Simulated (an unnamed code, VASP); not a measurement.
**One calculation of Al, two programs**

File INCAR:

```
SYSTEM = Al
ALGO = Normal
EDIFF = 1E-6
ENCUT = 520
GGA = PS
ISIF = 2
ISMEAR = 0
LASPH = .True.
LCHARG = .False.
LREAL = .False.
LWAVE = .False.
NBANDS = 8
NELM = 100
PREC = Accurate
SIGMA = 0.15
```

The input KPOINTS:

```
k-points
0
Gamma
  20 20 20
  0 0 0
```

POSCAR

```
Al
1.0
   -1.6389552507      1.6389552507      1.6150869704
    1.6389552507     -1.6389552507      1.6150869704
    1.6389552507      1.6389552507     -1.6150869704
Al
1
Direct
    0.0000000000      0.0000000000      0.0000000000
```

Input for the unnamed code:

```yaml
crystal:
  lattice:
    - [-1.6389552507, 1.6389552507, 1.6150869704]
    - [1.6389552507, -1.6389552507, 1.6150869704]
    - [1.6389552507, 1.6389552507, -1.6150869704]
  atoms:
    - { symbol: Al, position: [0.0, 0.0, 0.0] }
basis:
  ecutwfc: 420
kpoints:
  mp_grid: { grid: [20, 20, 20] }
hamiltonian:
  xc: pbesol
scf:
  occupations: { method: gaussian, width: 0.15 }
output:
  forces: true
  stress: true
  eigenvalues: true
  write_density: true
  write_potential: true
  elf: true
  volumetric_format: npy
```

Change from the starting cell: strain +0.030 along x and y, +0.015 along z, atoms carried along.

Alike in both runs: task single point; functional PBEsol; k mesh 20 × 20 × 20; occupations gaussian, width 0.15 eV; no spin polarisation.

|  | VASP | unnamed code |
| --- | --- | --- |
| version | VASP 6.6.1 | unnamed code |
| potentials or method | VASP PAW PBE potentials, release 64 (Al) | scalar-relativistic, plane waves, PAW |
| plane-wave cutoff (eV) | 520 | 420 |
| valence electrons in the cell | 3 | 3 |

```csv
,VASP,unnamed code,unnamed code less VASP
gap on the k mesh at the Fermi level (eV),none,none,-
pressure (GPa),-3.0,-3.0,-0.05
"traceless stress, the component that is largest in VASP (GPa)",-0.25,-0.25,+0.002
```

VASP's potentials were made for PBE, not for PBEsol. A gap of «none» marks a metal or a gap that the smearing closes.

Cost of the runs:

|  | unnamed code | VASP |
| --- | --- | --- |
| wall time | 3.6 s | not given |
| run on | 1 thread | 1 core |
| processor | Intel Xeon Platinum 8488C (Sapphire Rapids) | Intel Xeon 8259CL |
| launch command | `dft run input.yaml --threads 1 --pin off --max-ram 2560MiB --backend cpu --events-out ev --progress --plain --runs-dir out` | `mpirun -np 1 vasp_std > vasp.out` |

Each run was timed once on a shared host, so it is rough. A run may also have computed things that aren't shown. The unnamed code was a development build. These times show the scale of the cost.
